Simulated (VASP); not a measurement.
## HfO2: vibrations by perturbation theory with PBEsol

HfO2:

```xyz
3
Lattice="0.0000 2.5050 2.5050 2.5050 0.0000 2.5050 2.5050 2.5050 0.0000" Properties=species:S:1:pos:R:3 pbc="T T T"
Hf    0.0000    0.0000    0.0000
O     1.2525    1.2525    1.2525
O     3.7574    3.7574    3.7574
```

- Program: VASP 6.6.1
- Task: vibrations by perturbation theory
- Functional: PBEsol
- Potentials or basis: VASP PAW PBE potentials, release 64 (Hf_pv, O)
- Cutoff: 520 eV
- k mesh: 8 × 8 × 8
- Occupations: gaussian, width 0.01 eV
- Spin: no spin polarisation
- Dipole correction: no
- Further INCAR settings: ALGO = Normal; EDIFF = 1e-08; IBRION = 8; NSW = 1

The electronic dielectric tensor (diagonal) is 5.31 and the born charges (mean of the diagonal) is Hf +5.53; O -2.77 e. The highest phonon frequency at Γ, LO-TO splitting left out is 595 cm⁻¹.

Phonon frequencies in cm⁻¹ (negative: imaginary):
```csv
q point,frequencies
"(0.000, 0.000, 0.000)",0 0 0 254 254 254 595 595 595
```

Electronic dielectric tensor:
```
5.31 0.00 0.00
0.00 5.31 0.00
0.00 0.00 5.31
```

Born effective charge tensors (e):
atom 1, Hf
```
5.53 0.00 0.00
0.00 5.53 0.00
0.00 0.00 5.53
```
atom 2, O
```
-2.77  0.00  0.00
 0.00 -2.77  0.00
 0.00  0.00 -2.77
```
atom 3, O
```
-2.77  0.00  0.00
 0.00 -2.77  0.00
 0.00  0.00 -2.77
```

It took 5.8 min on 1 thread of AMD EPYC 7R43 64-Core Processor (Zen 3), on a shared host, peak memory 0.25 GiB.

Caveat: the cell stands under pressure or tension, which shifts response properties.
